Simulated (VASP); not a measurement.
# Ru in VASP: further runs

Ru is run at these levels: PBE, PBEsol; tasks: single point.

All numbers are computed with VASP 6.6.1; they aren't measurements. Logs are shortened: lines on timing, memory, paths and dates and some standing lists are left out, and cuts for length are marked.

**1. The cell of the first run**

It takes space group Fm-3m (No. 225, cubic). The conventional cell has a = 3.811 Å, b = 3.811 Å, c = 3.811 Å, α = 90.00°, β = 90.00°, γ = 90.00°. Within 3.6 Å of Ru (site symmetry m-3m) lie 12 Ru at 2.69 Å.

This isn't the form of Ru at room conditions, which is hcp.

**2. Single point, PBE**

INCAR reads:

```
PREC = Accurate ; ENCUT = 520
EDIFF = 1E-6 ; ISMEAR = -1
SIGMA = 0.05 ; LREAL = False
LASPH = True ; NELM = 100
ALGO = Normal ; ISIF = 2
LWAVE = False ; LCHARG = False
GGA = PE ; NBANDS = 13
```

KPOINTS reads:

```
regular mesh
0
Gamma
  16 16 16
```

POSCAR reads:

```
Ru
1.0
    0.0000000000      1.9054056433      1.9054056433
    1.9054056433      0.0000000000      1.9054056433
    1.9054056433      1.9054056433      0.0000000000
Ru
1
Direct
    0.0000000000      0.0000000000      0.0000000000
```

Potentials or basis: VASP PAW PBE potentials, release 64 (Ru_pv).

The run is started by

```
> cat potpaw_PBE.64/Ru_pv/POTCAR > POTCAR
> mpirun -np 1 vasp_std > vasp.out
```

OUTCAR:

```text
PREC = Accurate
   ENCUT = 520
   EDIFF = 1E-6
   ISMEAR = -1
   LREAL = False
   LASPH = True
   NELM = 100
   ISIF = 2
   GGA = PE

 ion  position               nearest neighbor table
   1  0.000  0.000  0.000-

  LATTYP: Found a face centered cubic cell.
 ALAT       =     3.8108112866

  Lattice vectors:

 A1 = (   0.0000000000,   1.9054056433,   1.9054056433)
 A2 = (   1.9054056433,   0.0000000000,   1.9054056433)
 A3 = (   1.9054056433,   1.9054056433,   0.0000000000)

Analysis of symmetry for initial positions (statically):
=====================================================================
 Subroutine PRICEL returns:
 Original cell was already a primitive cell.

 Routine SETGRP: Setting up the symmetry group for a
 face centered cubic supercell.

 Subroutine GETGRP returns: Found 48 space group operations
 (whereof 48 operations were pure point group operations)
 out of a pool of 48 trial point group operations.

The static configuration has the point symmetry O_h .

Analysis of symmetry for dynamics (positions and initial velocities):
=====================================================================
 Subroutine PRICEL returns:
 Original cell was already a primitive cell.

 Routine SETGRP: Setting up the symmetry group for a
 face centered cubic supercell.

 Subroutine GETGRP returns: Found 48 space group operations
 (whereof 48 operations were pure point group operations)
 out of a pool of 48 trial point group operations.

The dynamic configuration has the point symmetry O_h .

 Subroutine INISYM returns: Found 48 space group operations
 (whereof 48 operations are pure point group operations),
 and found     1 'primitive' translations

----------------------------------------------------------------------------------------

                                     Primitive cell

  volume of cell :      13.8354

  direct lattice vectors                    reciprocal lattice vectors
     0.000000000  1.905405643  1.905405643    -0.262411315  0.262411315  0.262411315
     1.905405643  0.000000000  1.905405643     0.262411315 -0.262411315  0.262411315
     1.905405643  1.905405643  0.000000000     0.262411315  0.262411315 -0.262411315

  length of vectors
     2.694650503  2.694650503  2.694650503     0.454509730  0.454509730  0.454509730

  position of ions in fractional coordinates (direct lattice)
     0.000000000  0.000000000  0.000000000

  ion indices of the primitive-cell ions
   primitive index   ion index
                 1           1

----------------------------------------------------------------------------------------

 KPOINTS: regular mesh

Automatic generation of k-mesh.
 Grid dimensions read from file:
 generate k-points for:   16   16   16

 Generating k-lattice:

  Cartesian coordinates                     Fractional coordinates (reciprocal lattice)
    -0.016400707  0.016400707  0.016400707     0.062500000  0.000000000  0.000000000
     0.016400707 -0.016400707  0.016400707     0.000000000  0.062500000  0.000000000
     0.016400707  0.016400707 -0.016400707     0.000000000  0.000000000  0.062500000

  Length of vectors
     0.028406858  0.028406858  0.028406858

  Shift w.r.t. Gamma in fractional coordinates (k-lattice)
     0.000000000  0.000000000  0.000000000

 Subroutine IBZKPT returns following result:
 ===========================================

 Found    145 irreducible k-points:

 Following reciprocal coordinates:
            Coordinates               Weight
  0.000000  0.000000  0.000000      1.000000
  0.062500  0.000000  0.000000      8.000000
  0.125000  0.000000  0.000000      8.000000
  0.187500  0.000000  0.000000      8.000000
  0.250000  0.000000  0.000000      8.000000
  0.312500  0.000000  0.000000      8.000000
[... 16 lines left out ...]
 -0.125000  0.062500  0.000000     24.000000
 -0.062500  0.062500  0.000000     12.000000
 [... further k-points ...]
   k-points           NKPTS =    145   k-points in BZ     NKDIM =    145   number of bands    NBANDS=     13
   number of dos      NEDOS =    301   number of ions     NIONS =      1
   total plane-waves  NPLWV =   8000
   dimension x,y,z NGX =    20 NGY =   20 NGZ =   20
   dimension x,y,z NGXF=    40 NGYF=   40 NGZF=   40
   ions per type =               1
   NGX,Y,Z   is equivalent  to a cutoff of  12.34, 12.34, 12.34 a.u.
   NGXF,Y,Z  is equivalent  to a cutoff of  24.68, 24.68, 24.68 a.u.
 SYSTEM =  unknown system
   PREC   = accura    normal or accurate (medium, high low for compatibility)
   ISTART =      0    job   : 0-new  1-cont  2-samecut
   ICHARG =      2    charge: 1-file 2-atom 10-const
   ISPIN  =      1    spin polarized calculation?
   LNONCOLLINEAR =      F non collinear calculations
   LSORBIT =      F    spin-orbit coupling
   LASPH  =      T    aspherical Exc in radial PAW
   ENCUT  =  520.0 eV  38.22 Ry    6.18 a.u.   5.01  5.01  5.01*2*pi/ulx,y,z
   NELM   =    100;   NELMIN=  2; NELMDL= -5     # of ELM steps
   EDIFF  = 0.1E-05   stopping-criterion for ELM
   LREAL  =      F    real-space projection
   EDIFFG = 0.1E-04   stopping-criterion for IOM
   NSW    =      0    number of steps for IOM
   IBRION =     -1    ionic relax: 0-MD 1-quasi-New 2-CG
   NFREE  =      0    steps in history (QN), initial steepest desc. (CG)
   ISIF   =      2    stress and relaxation
   ISYM   =      2    0-nonsym 1-usesym 2-fastsym
   POTIM  = 0.5000    time-step for ionic-motion
   TEBEG  =    0.0;   TEEND  =   0.0 temperature during run
   PSTRESS=    0.0 pullay stress
   NELECT =      14.0000    total number of electrons
   NUPDOWN=      -1.0000    fix difference up-down
   EMIN   =  10.00;   EMAX   =-10.00  energy-range for DOS
   EFERMI =   0.00;   METHOD = LEGACY
   ISMEAR =    -1;   SIGMA  =   0.05  broadening in eV -4-tet -1-fermi 0-gaus
   EFERMI_NEDOS =   21; number of points for ismear=-14 and -15
   IALGO  =     38    algorithm
   IMIX   =      4    mixing-type and parameters
     AMIX     =   0.40;   BMIX     =  1.00
     AMIX_MAG =   1.60;   BMIX_MAG =  1.00
  volume/ion in A,a.u.               =      13.84        93.37
  Fermi-wavevector in a.u.,A,eV,Ry     =   1.643564  3.105886 36.753472  2.701304
  Thomas-Fermi vector in A             =   2.733677
   LORBIT       =      0    0 simple, 1 ext, 2 COOP (PROOUT), +10 PAW based schemes
   GGA     = PE    functional components
   LHFCALC =     F    Hartree Fock is set to
   AEXX    =    0.0000 exact exchange contribution
   IVDW    =     0    specifies the selected vdW correction
   LEPSILON=     F    determine dielectric tensor
   LRPA    =     F    only Hartree local field effects (RPA)
 non-spin polarized calculation
  energy-cutoff  :      520.00
  volume of cell :       13.84
 maximum number of plane-waves:       388
   NGX =  9   NGY =  9   NGZ =  9

 number of electron      14.0000002 magnetization

 Free energy of the ion-electron system (eV)
  ---------------------------------------------------
  ext. energy  EPLUGINS =         0.00000000
  ---------------------------------------------------
  free energy    TOTEN  =        -9.12454042 eV

  energy without entropy =       -9.11485008  energy(sigma->0) =       -9.11969525

 E-fermi :  12.4515     XC(G=0): -14.0019

 val. band max:       12.4484354202   @ k =   0.2500   0.0000   0.0000
 cond. band min:      12.4638967005   @ k =  -0.2500   0.2500   0.0625
 fundamental gap:      0.0154612802
 Fermi energy:        12.4514736689

 k-point     1 :       0.0000    0.0000    0.0000
  band No.  band energies     occupation
      1     -30.0127      2.00000
      2     -30.0127      2.00000
      3     -30.0127      2.00000
      4       4.6208      2.00000
      5       9.9051      2.00000
      6       9.9051      2.00000
      7       9.9051      2.00000
      8      12.2863      1.92912
      9      12.2863      1.92912
     10      22.9716      0.00000
     11      27.4822      0.00000
     12      33.1262      0.00000
     13      33.1262      0.00000

 k-point     2 :       0.0625    0.0000    0.0000
  band No.  band energies     occupation
      1     -30.0527      2.00000
      2     -30.0180      2.00000
      3     -30.0179      2.00000
      4       4.7847      2.00000
      5       9.8204      2.00000
      6       9.9735      2.00000
      7       9.9735      2.00000
      8      12.2429      1.96963
      9      12.2429      1.96963
     10      22.9715      0.00000
     11      27.7541      0.00000
     12      32.3224      0.00000
     13      33.3909      0.00000

 k-point     3 :       0.1250    0.0000    0.0000
  band No.  band energies     occupation
      1     -30.1658      2.00000
      2     -30.0328      2.00000
      3     -30.0328      2.00000
      4       5.2463      2.00000
      5       9.6195      2.00000
      6      10.1441      2.00000
      7      10.1441      2.00000
      8      12.1586      1.99430
      9      12.1586      1.99430
     10      22.9714      0.00000
     11      28.4757      0.00000
     12      30.7549      0.00000
     13      34.1565      0.00000

 k-point     4 :       0.1875    0.0000    0.0000
  band No.  band energies     occupation
      1     -30.3326      2.00000
      2     -30.0549      2.00000
      3     -30.0549      2.00000
      4       5.8913      2.00000
      5       9.4661      2.00000
      6      10.2999      2.00000
      7      10.2999      2.00000
      8      12.1742      1.99222
      9      12.1742      1.99222
     10      22.9714      0.00000
     11      29.0195      0.00000
     12      29.4265      0.00000
     13      35.3408      0.00000

 k-point     5 :       0.2500    0.0000    0.0000
  band No.  band energies     occupation
      1     -30.5260      2.00000
      2     -30.0808      2.00000
      3     -30.0808      2.00000
      4       6.4565      2.00000
      5       9.6605      2.00000
      6      10.2964      2.00000
      7      10.2964      2.00000
      8      12.4484      1.03037
      9      12.4484      1.03037
     10      22.9713      0.00000
     11      27.5133      0.00000
     12      29.6841      0.00000
     13      36.7765      0.00000
[... 257 lines left out ...]
 k-point    22 :      -0.1875    0.0625    0.0000
  band No.  band energies     occupation
      1     -30.4036      2.00000
      2     -30.1010      2.00000
      3     -30.0528      2.00000
      4       6.2425      2.00000
      5       9.3208      2.00000
      6      10.3568      2.00000
      7      10.4196      2.00000
      8      11.8511      1.99999
      9      12.6502      0.03687
     10      22.9714      0.00000
     11      28.6625      0.00000
     12      29.7500      0.00000
     13      34.6323      0.00000

 k-point    23 :      -0.1250    0.0625    0.0000
  band No.  band energies     occupation
      1     -30.2326      2.00000
      2     -30.0704      2.00000
      3     -30.0320      2.00000
      4       5.5849      2.00000
      5       9.4349      2.00000
      6      10.2675      2.00000
      7      10.2969      2.00000
      8      11.8648      1.99998
      9      12.3919      1.53429
     10      22.9714      0.00000
     11      28.9791      0.00000
     12      30.1981      0.00000
     13      33.7688      0.00000

 k-point    24 :      -0.0625    0.0625    0.0000
  band No.  band energies     occupation
      1     -30.1087      2.00000
      2     -30.0412      2.00000
      3     -30.0198      2.00000
      4       5.0494      2.00000
      5       9.6653      2.00000
      6      10.0674      2.00000
      7      10.1203      2.00000
      8      12.0580      1.99924
      9      12.3091      1.89036
     10      22.9715      0.00000
     11      28.1825      0.00000
     12      31.5572      0.00000
     13      33.3154      0.00000

 [... further k-points ...]

------------------------ aborting loop because EDIFF is reached ----------------------------------------

  FORCE on cell =-STRESS in cart. coord.  units (eV):
  Direction    XX          YY          ZZ          XY          YZ          ZX
  --------------------------------------------------------------------------------------
  -------------------------------------------------------------------------------------
  Total       -0.0076825     -0.0076825     -0.0076825     -0.0000000      0.0000000      0.0000000
  in kB       -0.8896503     -0.8896503     -0.8896503     -0.0000000      0.0000000      0.0000000
  external PRESSURE =      -0.8896503 kB  Pullay stress =       0.0000000 kB

 VOLUME and BASIS-vectors are now :
 -----------------------------------------------------------------------------
  energy-cutoff  :      520.00
  volume of cell :       13.84
      direct lattice vectors                 reciprocal lattice vectors
     0.000000000  1.905405643  1.905405643    -0.262411315  0.262411315  0.262411315
     1.905405643  0.000000000  1.905405643     0.262411315 -0.262411315  0.262411315
     1.905405643  1.905405643  0.000000000     0.262411315  0.262411315 -0.262411315

 POSITION                                       TOTAL-FORCE (eV/Angst)
 -----------------------------------------------------------------------------------
      0.00000      0.00000      0.00000         0.000000      0.000000      0.000000
 -----------------------------------------------------------------------------------
    total drift:                                0.000000      0.000000      0.000000

  FREE ENERGIE OF THE ION-ELECTRON SYSTEM (eV)
  ---------------------------------------------------
  free  energy   TOTEN  =        -9.1245404174 eV

  energy  without entropy=       -9.1148500752  energy(sigma->0) =       -9.11969525
```

Wall time 17 s (1 thread of Intel Xeon Platinum 8488C (Sapphire Rapids), shared host); peak memory 0.14 GiB.

Results:

```
Free energy            : -9.1245 eV
Pressure               : -0.1 GPa
Band gap on the k mesh : zero (bands 7 and 8 overlap by 3.49 eV)
```

**3. Single point, PBEsol**

INCAR reads:

```
PREC     = Accurate       # precision mode
ENCUT    = 520            # plane-wave cutoff, eV
EDIFF    = 1E-6           # SCF threshold, eV
ISMEAR   = -1             # smearing method
SIGMA    = 0.05           # smearing width, eV
LREAL    = F              # projectors in reciprocal space
LASPH    = T              # aspherical terms in the spheres
NELM     = 80             # most SCF steps
ALGO     = Normal         # electronic algorithm
ISIF     = 2              # what is computed and relaxed
LWAVE    = F              # write WAVECAR
LCHARG   = T              # write CHGCAR
GGA      = PS             # functional
LELF     = T              # ELF
LVHAR    = T            
NBANDS   = 13             # bands
```

KPOINTS is that of step 2.

POSCAR is that of step 2.

Potentials or basis: VASP PAW PBE potentials, release 64 (Ru_pv).

The run is started by

```
> cat potpaw_PBE.64/Ru_pv/POTCAR > POTCAR
> mpirun -np 1 vasp_std > vasp.out
```

Run time: 16 s. Hardware: 1 thread of Intel Xeon Platinum 8488C (Sapphire Rapids), shared host; peak memory 0.14 GiB.

Results (log left out):

```
Free energy            : -10.0402 eV
Pressure               : -10.6 GPa
Band gap on the k mesh : zero (bands 7 and 8 overlap by 3.51 eV)
```

Levels at points of the mesh, in eV from the Fermi level:
```
           k point  band 4  band 5  band 6  band 7  band 8  band 9  band 10  band 11
(0.00, 0.00, 0.00)   -7.91   -2.56   -2.56   -2.56   -0.16   -0.16    10.38    14.99
(0.50, 0.00, 0.00)   -6.01   -2.67   -2.67    0.92    1.67    1.67     9.77    10.39
(0.50, 0.50, 0.00)   -6.28   -5.81    1.63    2.17    2.17    3.51    10.37    13.24
```

Caveat: the cell stands under tension; the PAW data sets were made with another functional, which shifts forces and pressure a little.

**4. Single point, PBE**

INCAR reads:

```
SYSTEM = Ru
PREC = Accurate ; ENCUT = 520
EDIFF = 1E-7 ; ISMEAR = -1
SIGMA = 0.05 ; LREAL = .FALSE.
LASPH = .TRUE. ; NELM = 100
ALGO = Normal ; ISIF = 2
LWAVE = .FALSE. ; LCHARG = .FALSE.
GGA = PE ; NBANDS = 13
```

KPOINTS reads:

```
regular mesh
0
G
  16 16 16
  0 0 0
```

POSCAR is that of step 3.

The run is started by

```
> cat potpaw_PBE.64/Ru_pv/POTCAR > POTCAR
> mpirun -np 1 vasp_std > vasp.out
```

Run time: 18 s. Hardware: 1 thread of Intel Xeon Platinum 8488C (Sapphire Rapids), shared host; peak memory 0.14 GiB.

The run converged. Its results:

* Free energy: -9.1245 eV
* Pressure: -0.1 GPa
* Band gap on the k mesh: zero (bands 7 and 8 overlap by 3.49 eV)

Levels at points of the mesh, in eV from the Fermi level:
```tsv
k point	band 4	band 5	band 6	band 7	band 8	band 9	band 10	band 11
(0.00, 0.00, 0.00)	-7.83	-2.55	-2.55	-2.55	-0.17	-0.17	10.52	15.03
(0.50, 0.00, 0.00)	-5.97	-2.67	-2.67	0.98	1.65	1.65	9.82	10.52
(0.50, 0.50, 0.00)	-6.26	-5.79	1.61	2.15	2.15	3.57	10.52	13.31
```

**5. Single point, PBE, non-collinear spin, zero start, spin-orbit coupling**

INCAR reads:

```
  PREC = Accurate
  ENCUT = 520
  EDIFF = 1E-6
  ISMEAR = -1
  SIGMA = 0.05
  LREAL = False
  LASPH = True
  NELM = 150
  ALGO = Normal
  ISIF = 2
  LWAVE = False
  LCHARG = True
  LNONCOLLINEAR = True
  MAGMOM = 0 0 0
  LORBIT = 11
  LSORBIT = True
  GGA_COMPAT = False
  LORBMOM = True
  LMAXMIX = 4
  GGA = PE
  LVHAR = True
  NBANDS = 25
```

KPOINTS reads:

```
Automatic mesh
0
Gamma
  16 16 16
```

POSCAR is that of step 4.

The run is started by

```
> cat potpaw_PBE.64/Ru_pv/POTCAR > POTCAR
> mpirun -np 1 vasp_ncl > vasp.out
```

Wall time 59 s (1 thread of Intel Xeon Platinum 8488C (Sapphire Rapids), shared host); peak memory 0.2 GiB.

It converged, with:

```yaml
Free_energy: -9.2585 eV
Pressure: 0.2 GPa
Net_moment: 0.00 μB per cell
Valence_electrons_inside_the_program's_atomic_spheres: Ru 12.63
```

Moments on the atoms (μB; x, y, z):
```
Ru  0.00 0.00 0.00
```

**6. Single point, PBE**

INCAR reads:

```
SYSTEM = Ru
PREC     = Accurate       ! precision mode
ENCUT    = 520            ! plane-wave cutoff, eV
EDIFF    = 1E-6           ! SCF threshold, eV
ISMEAR   = -1             ! smearing method
SIGMA    = 0.05           ! smearing width, eV
LREAL    = .False.        ! projectors in reciprocal space
LASPH    = .True.         ! aspherical terms in the spheres
NELM     = 80             ! most SCF steps
ALGO     = Normal         ! electronic algorithm
ISIF     = 2              ! what is computed and relaxed
LWAVE    = .False.        ! write WAVECAR
LCHARG   = .False.        ! write CHGCAR
GGA      = PE             ! functional
NBANDS   = 13             ! bands
ISYM     = 0
```

KPOINTS reads:

```
Automatic mesh
0
Gamma
  16 16 16
  0.5 0.5 0.5
```

POSCAR reads:

```
Ru
1.0
   -0.0004828573      1.9050848007      1.9050848007
    1.9050848007     -0.0004828573      1.9050848007
    1.9050848007      1.9050848007     -0.0004828573
Ru
1
Direct
    0.0000000000      0.0000000000      0.0000000000
```

Potentials or basis: VASP PAW PBE potentials, release 64 (Ru_pv).

The run is started by

```
> cat potpaw_PBE.64/Ru_pv/POTCAR > POTCAR
> mpirun -np 1 vasp_std > vasp.out
```

It took 2.4 min on 1 thread of Intel Xeon Platinum 8488C (Sapphire Rapids), shared host; peak memory 0.42 GiB.

The run converged. Its results:

```
Free energy            : -9.1260 eV
Pressure               : -0.1 GPa
Band gap on the k mesh : zero (bands 7 and 8 overlap by 3.06 eV)
```

Levels at points of the mesh, in eV from the Fermi level:
```csv
k point,band 5,band 6,band 7,band 8,band 9,band 10
"(0.03, 0.03, 0.03)",-2.52,-2.49,-2.49,-0.14,-0.14,10.56
```

**7. The runs side by side**

```csv
level,spin,cell,k mesh,gap on the mesh (eV),pressure (GPa)
PBE,off,"a = 2.695 Å, angles 60.0°, 1 atom",16 × 16 × 16,none,-0.1
PBEsol,off,"a = 2.695 Å, angles 60.0°, 1 atom",16 × 16 × 16,none,-10.6
PBE,"non-collinear, zero start, SOC","a = 2.695 Å, angles 60.0°, 1 atom",16 × 16 × 16,-,0.2
PBE,off,"a = 2.694 Å, angles 60.0°, 1 atom","16 × 16 × 16, shifted",none,-0.1
```

Alike in all rows: task single point; potentials or basis VASP PAW PBE potentials, release 64 (Ru_pv); cutoff (eV) 520; smearing fermi-dirac 0.05 eV.

The pressure there spans -10.6 GPa (PBEsol) to 0.2 GPa (PBE); a positive pressure means that this level wants a larger cell, a negative one a smaller.

Caveats: the cell stands under tension (at least some runs); the PAW data sets were made with another functional, which shifts forces and pressure a little (at least some runs).

Total energies depend on the potentials used, so only differences within one code and one set of settings carry meaning.
